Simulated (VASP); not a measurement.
# SnO2 (P-3m1) in VASP: relaxation of cell and atoms with PBE

Aim: the relaxation of cell and atoms of SnO2 with PBE.

Everything below comes from runs of VASP 6.6.1. Logs are shortened: lines on timing, memory, paths and dates and some standing lists are left out, and cuts for length are marked.

### 1 The cell of the first run

Symmetry: P-3m1, No. 164, trigonal system. Conventional cell: a = 3.228 Å, b = 3.228 Å, c = 5.184 Å, α = 90.00°, β = 90.00°, γ = 120.00°. Sn (site symmetry -3m) has 6 O at 2.12 Å within 2.8 Å. O (site symmetry 3m) has 3 Sn at 2.12 Å and 3 O at 2.75 Å within 2.8 Å.

The cell was generated, and may not be a known phase.

### 2 Relaxation of cell and atoms, PBE

INCAR reads:

```
SYSTEM = SnO2
PREC     = Accurate       ! precision mode
ENCUT    = 600            ! plane-wave cutoff, eV
EDIFF    = 1E-6           ! SCF threshold, eV
ISMEAR   = 0              ! smearing method
SIGMA    = 0.02           ! smearing width, eV
LREAL    = .FALSE.        ! projectors in reciprocal space
LASPH    = .TRUE.         ! aspherical terms in the spheres
NELM     = 80             ! most SCF steps
ALGO     = Normal         ! electronic algorithm
ISIF     = 3              ! what is computed and relaxed
LWAVE    = .FALSE.        ! write WAVECAR
LCHARG   = .FALSE.        ! write CHGCAR
GGA      = PE             ! functional
IBRION   = 2              ! ionic algorithm
NSW      = 100            ! ionic steps
EDIFFG   = -0.01          ! ionic threshold
```

KPOINTS reads:

```
regular mesh
0
G
  12 12 6
  0 0 0
```

POSCAR reads:

```
SnO2
1.0
    3.2281336330      0.0000000000      0.0000000000
   -1.6140668165      2.7956457329      0.0000000000
    0.0000000000      0.0000000000      5.1835328103
Sn O
1 2
Direct
    0.0000000000      0.0000000000      0.0000000000
    0.3333333333      0.6666666667      0.1949583693
    0.6666666667      0.3333333333      0.8050416307
```

Potentials or basis: VASP PAW PBE potentials, release 64 (Sn_d, O).

Run with:

```
> cat potpaw_PBE.64/Sn_d/POTCAR potpaw_PBE.64/O/POTCAR > POTCAR
> mpirun -np 1 vasp_std > vasp.out
```

OUTCAR:

```text
SYSTEM = SnO2
   PREC = Accurate
   ENCUT = 600
   EDIFF = 1E-6
   ISMEAR = 0
   LREAL = .FALSE.
   LASPH = .TRUE.
   NELM = 80
   ISIF = 3
   GGA = PE
   IBRION = 2
   NSW = 100
   EDIFFG = -0.01

 ion  position               nearest neighbor table
   1  0.000  0.000  0.000-   2 2.12   3 2.12   2 2.12   3 2.12   3 2.12   2 2.12
   2  0.333  0.667  0.195-   1 2.12   1 2.12   1 2.12
   3  0.667  0.333  0.805-   1 2.12   1 2.12   1 2.12

  LATTYP: Found a hexagonal cell.
 ALAT       =     3.2281336330
 C/A-ratio  =     1.6057367506

  Lattice vectors:

 A1 = (   3.2281336330,   0.0000000000,   0.0000000000)
 A2 = (  -1.6140668165,   2.7956457329,   0.0000000000)
 A3 = (   0.0000000000,   0.0000000000,   5.1835328103)

Analysis of symmetry for initial positions (statically):
=====================================================================
 Subroutine PRICEL returns:
 Original cell was already a primitive cell.

 Routine SETGRP: Setting up the symmetry group for a
 hexagonal supercell.

 Subroutine GETGRP returns: Found 12 space group operations
 (whereof 12 operations were pure point group operations)
 out of a pool of 24 trial point group operations.

The static configuration has the point symmetry D_3d.

Analysis of symmetry for dynamics (positions and initial velocities):
=====================================================================
 Subroutine PRICEL returns:
 Original cell was already a primitive cell.

 Routine SETGRP: Setting up the symmetry group for a
 hexagonal supercell.

 Subroutine GETGRP returns: Found 12 space group operations
 (whereof 12 operations were pure point group operations)
 out of a pool of 24 trial point group operations.

The dynamic configuration has the point symmetry D_3d.

 Subroutine INISYM returns: Found 12 space group operations
 (whereof 12 operations are pure point group operations),
 and found     1 'primitive' translations

----------------------------------------------------------------------------------------

                                     Primitive cell

  volume of cell :      46.7799

  direct lattice vectors                    reciprocal lattice vectors
     3.228133633  0.000000000  0.000000000     0.309776519  0.178849557  0.000000000
    -1.614066817  2.795645733  0.000000000     0.000000000  0.357699113  0.000000000
     0.000000000  0.000000000  5.183532810     0.000000000  0.000000000  0.192918621

  length of vectors
     3.228133633  3.228133633  5.183532810     0.357699113  0.357699113  0.192918621

  position of ions in fractional coordinates (direct lattice)
     0.000000000  0.000000000  0.000000000
     0.333333333  0.666666667  0.194958369
     0.666666667  0.333333333  0.805041631

  ion indices of the primitive-cell ions
   primitive index   ion index
                 1           1
                 2           2
                 3           3

----------------------------------------------------------------------------------------

 KPOINTS: regular mesh

Automatic generation of k-mesh.
 Grid dimensions read from file:
 generate k-points for:   12   12    6

 Generating k-lattice:

  Cartesian coordinates                     Fractional coordinates (reciprocal lattice)
     0.025814710  0.014904130  0.000000000     0.083333333 -0.000000000  0.000000000
     0.000000000  0.029808259  0.000000000     0.000000000  0.083333333  0.000000000
     0.000000000  0.000000000  0.032153103     0.000000000  0.000000000  0.166666667

  Length of vectors
     0.029808259  0.029808259  0.032153103

  Shift w.r.t. Gamma in fractional coordinates (k-lattice)
     0.000000000  0.000000000  0.000000000

 Subroutine IBZKPT returns following result:
 ===========================================

 Found    100 irreducible k-points:

 Following reciprocal coordinates:
            Coordinates               Weight
  0.000000  0.000000  0.000000      1.000000
  0.083333 -0.000000  0.000000      6.000000
  0.166667 -0.000000  0.000000      6.000000
  0.250000 -0.000000  0.000000      6.000000
  0.333333  0.000000  0.000000      6.000000
  0.416667 -0.000000  0.000000      6.000000
[... 16 lines left out ...]
  0.166667 -0.000000  0.166667      6.000000
  0.000000  0.166667  0.166667      6.000000
 [... further k-points ...]
   k-points           NKPTS =    100   k-points in BZ     NKDIM =    100   number of bands    NBANDS=     17
   number of dos      NEDOS =    301   number of ions     NIONS =      3
   total plane-waves  NPLWV =  32928
   dimension x,y,z NGX =    28 NGY =   28 NGZ =   42
   dimension x,y,z NGXF=    56 NGYF=   56 NGZF=   84
   ions per type =               1   2
   NGX,Y,Z   is equivalent  to a cutoff of  14.42, 14.42, 13.47 a.u.
   NGXF,Y,Z  is equivalent  to a cutoff of  28.84, 28.84, 26.94 a.u.
 SYSTEM =  SnO2
   PREC   = accura    normal or accurate (medium, high low for compatibility)
   ISTART =      0    job   : 0-new  1-cont  2-samecut
   ICHARG =      2    charge: 1-file 2-atom 10-const
   ISPIN  =      1    spin polarized calculation?
   LNONCOLLINEAR =      F non collinear calculations
   LSORBIT =      F    spin-orbit coupling
   LASPH  =      T    aspherical Exc in radial PAW
   ENCUT  =  600.0 eV  44.10 Ry    6.64 a.u.   6.45  6.45 10.35*2*pi/ulx,y,z
   NELM   =     80;   NELMIN=  2; NELMDL= -5     # of ELM steps
   EDIFF  = 0.1E-05   stopping-criterion for ELM
   LREAL  =      F    real-space projection
   EDIFFG = -.1E-01   stopping-criterion for IOM
   NSW    =    100    number of steps for IOM
   IBRION =      2    ionic relax: 0-MD 1-quasi-New 2-CG
   NFREE  =      1    steps in history (QN), initial steepest desc. (CG)
   ISIF   =      3    stress and relaxation
   ISYM   =      2    0-nonsym 1-usesym 2-fastsym
   POTIM  = 0.5000    time-step for ionic-motion
   TEBEG  =    0.0;   TEEND  =   0.0 temperature during run
   PSTRESS=    0.0 pullay stress
   NELECT =      26.0000    total number of electrons
   NUPDOWN=      -1.0000    fix difference up-down
   EMIN   =  10.00;   EMAX   =-10.00  energy-range for DOS
   EFERMI =   0.00;   METHOD = LEGACY
   ISMEAR =     0;   SIGMA  =   0.02  broadening in eV -4-tet -1-fermi 0-gaus
   EFERMI_NEDOS =   21; number of points for ismear=-14 and -15
   IALGO  =     38    algorithm
   IMIX   =      4    mixing-type and parameters
     AMIX     =   0.40;   BMIX     =  1.00
     AMIX_MAG =   1.60;   BMIX_MAG =  1.00
  volume/ion in A,a.u.               =      15.59       105.23
  Fermi-wavevector in a.u.,A,eV,Ry     =   1.346003  2.543577 24.650013  1.811725
  Thomas-Fermi vector in A             =   2.473870
   LORBIT       =      0    0 simple, 1 ext, 2 COOP (PROOUT), +10 PAW based schemes
   GGA     = PE    functional components
   LHFCALC =     F    Hartree Fock is set to
   AEXX    =    0.0000 exact exchange contribution
   IVDW    =     0    specifies the selected vdW correction
   LEPSILON=     F    determine dielectric tensor
   LRPA    =     F    only Hartree local field effects (RPA)
 conjugate gradient relaxation of ions
 non-spin polarized calculation
 Gauss-broadening in eV      SIGMA  =   0.02
  energy-cutoff  :      600.00
  volume of cell :       46.78
 maximum number of plane-waves:      1583
 NGX is ok and might be reduce to    28

--------------------------------------- Ionic step        1  -------------------------------------------

 number of electron      25.9999997 magnetization

 Free energy of the ion-electron system (eV)
  ---------------------------------------------------
  ext. energy  EPLUGINS =         0.00000000
  ---------------------------------------------------
  free energy    TOTEN  =       -18.19043028 eV

  energy without entropy =      -18.19043028  energy(sigma->0) =      -18.19043028

------------------------ aborting loop because EDIFF is reached ----------------------------------------

  FORCE on cell =-STRESS in cart. coord.  units (eV):
  Direction    XX          YY          ZZ          XY          YZ          ZX
  --------------------------------------------------------------------------------------
  -------------------------------------------------------------------------------------
  Total        0.1816963      0.1816963      0.1086067      0.0000000      0.0000000      0.0000000
  in kB        6.2229626      6.2229626      3.7196986      0.0000000      0.0000000      0.0000000
  external PRESSURE =       5.3885413 kB  Pullay stress =       0.0000000 kB
[... 59 lines left out ...]
  energy  without entropy=      -18.1902248471  energy(sigma->0) =      -18.19022485

--------------------------------------- Ionic step        3  -------------------------------------------

 number of electron      25.9999997 magnetization

 Free energy of the ion-electron system (eV)
  ---------------------------------------------------
  ext. energy  EPLUGINS =         0.00000000
  ---------------------------------------------------
  free energy    TOTEN  =       -18.19076768 eV

  energy without entropy =      -18.19076768  energy(sigma->0) =      -18.19076768

 E-fermi :   2.4882     XC(G=0):  -9.4638

 val. band max:        2.3674303348   @ k =   0.1667   0.1667   0.0000
 cond. band min:       4.5081322020   @ k =   0.0000   0.0000   0.0000
 fundamental gap:      2.1407018671
 Fermi energy:         2.4881538364

 k-point     1 :       0.0000    0.0000    0.0000
  band No.  band energies     occupation
      1     -17.5585      2.00000
      2     -17.3410      2.00000
      3     -17.3410      2.00000
      4     -17.1653      2.00000
      5     -17.1653      2.00000
      6     -15.4527      2.00000
[... 9 lines left out ...]
     16      13.0356      0.00000
     17      13.5939      0.00000
[... 443 lines left out ...]
      1     -17.5782      2.00000
      2     -17.4315      2.00000
      3     -17.2923      2.00000
      4     -17.2033      2.00000
      5     -17.1611      2.00000
      6     -15.2486      2.00000
[... 9 lines left out ...]
     16      11.8761      0.00000
     17      13.7377      0.00000

 [... further k-points ...]

------------------------ aborting loop because EDIFF is reached ----------------------------------------

  FORCE on cell =-STRESS in cart. coord.  units (eV):
  Direction    XX          YY          ZZ          XY          YZ          ZX
  --------------------------------------------------------------------------------------
  -------------------------------------------------------------------------------------
  Total       -0.0036235     -0.0036235      0.0096242      0.0000000      0.0000000      0.0000000
  in kB       -0.1236855     -0.1236855      0.3285186      0.0000000      0.0000000      0.0000000
  external PRESSURE =       0.0270492 kB  Pullay stress =       0.0000000 kB
[... 18 lines left out ...]
  FREE ENERGIE OF THE ION-ELECTRON SYSTEM (eV)
  ---------------------------------------------------
  free  energy   TOTEN  =       -18.1907676754 eV

  energy  without entropy=      -18.1907676754  energy(sigma->0) =      -18.19076768

 reached required accuracy - stopping structural energy minimisation
```

Wall time 2.2 min (1 thread of Intel Xeon Platinum 8375C at 2.90GHz (Ice Lake), shared host); peak memory 0.24 GiB.

What came out:

* Free energy: -18.1908 eV
* Relaxed volume: 15.65 Å³/atom
* Relaxed cell: a = 3.232 Å, b = 3.232 Å, c = 5.188 Å, α = 90.00°, β = 90.00°, γ = 120.00°
* Space group after relaxing (to 0.1 Å): P-3m1 (No. 164)
* Energy gained by relaxing: 0.1 meV/atom
* Ionic steps: 3
* Pressure after relaxing: 0.0 GPa
* Largest force after relaxing: 0.003 eV/Å
* Band gap on the k mesh: 2.14 eV (least direct gap 2.38 eV)

Forces in eV/Å, atoms in the order of the input:
```
Sn   0.000  0.000  0.000
O    0.000  0.000  0.003
O    0.000  0.000 -0.003
```

The path:
```tsv
step	energy change (eV)	largest force (eV/Å)	pressure (GPa)	volume (Å³)
1	0.0000	0.0528	0.54	46.78
2	0.0002	0.0598	-0.69	47.14
3	-0.0003	0.0031	0.00	46.94
```

Final structure:
```
Sn O
1.0
     3.23230    0.00000    0.00000
    -1.61615    2.79925    0.00000
     0.00000    0.00000    5.18753
Sn O
1 2
Direct
  0.00000 0.00000 0.00000
  0.33333 0.66667 0.19518
  0.66667 0.33333 0.80482
```

Caveat: spin-orbit coupling is left out, which moves the levels of the heavy elements.
